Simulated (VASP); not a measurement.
A run of VASP 6.6.1:

Contents of INCAR:

```
PREC = Accurate ; ENCUT = 520
EDIFF = 1E-6 ; ISMEAR = -1
SIGMA = 0.086 ; LREAL = Auto
LASPH = True ; NELM = 80
ALGO = Normal ; ISIF = 2
LWAVE = False ; LCHARG = False
GGA = PE ; NBANDS = 86
```

The input KPOINTS:

```
regular mesh
0
Gamma
  3 3 3
```

Contents of POSCAR:

```
SiGe
1.0
    7.3724875181     -0.0000000001      0.0000000000
   -3.6862437590      6.3847614798      0.0000000000
    0.0000000000      0.0000000000      6.1306785651
Ge Si
8 8
Direct
   -0.0117004092     -0.0079832270     -0.0044998282
    0.0118384474      0.0099547963      0.5068771698
   -0.0141660933      0.4825035375     -0.0119521843
    0.0126761977      0.5038788074      0.5030309398
    0.5029749991      0.0054496946     -0.0185713537
    0.4934673512      0.0031595542      0.5005341525
    0.5189871058      0.5270063746      0.0047025790
    0.5062212520      0.5080889882      0.4975020249
    0.1408094851      0.3266344415      0.2449469474
    0.3399399692      0.1679558435      0.7871676763
    0.1683680733      0.8195734510      0.2548833679
    0.3309369873      0.6523819274      0.7691533572
    0.6506773881      0.3083100295      0.2491626308
    0.8457242216      0.1741925683      0.7384061898
    0.6468789489      0.8116470782      0.2655316182
    0.8241698533      0.6563985222      0.7486155001
```

Potentials or basis: VASP PAW PBE potentials, release 64 (Ge_d, Si).

The run is started by

```bash
$ cat potpaw_PBE.64/Ge_d/POTCAR potpaw_PBE.64/Si/POTCAR > POTCAR
$ mpirun -np 1 vasp_std > vasp.out
```

Hardware: 1 thread of AMD EPYC 9755 128-Core Processor (shared host).

Task: How long does it take, and how much memory?

Result: It took 9.7 min on 1 thread of AMD EPYC 9755 128-Core Processor (shared host), peak memory 0.45 GiB. Counts: scf iterations 14, k points 14.
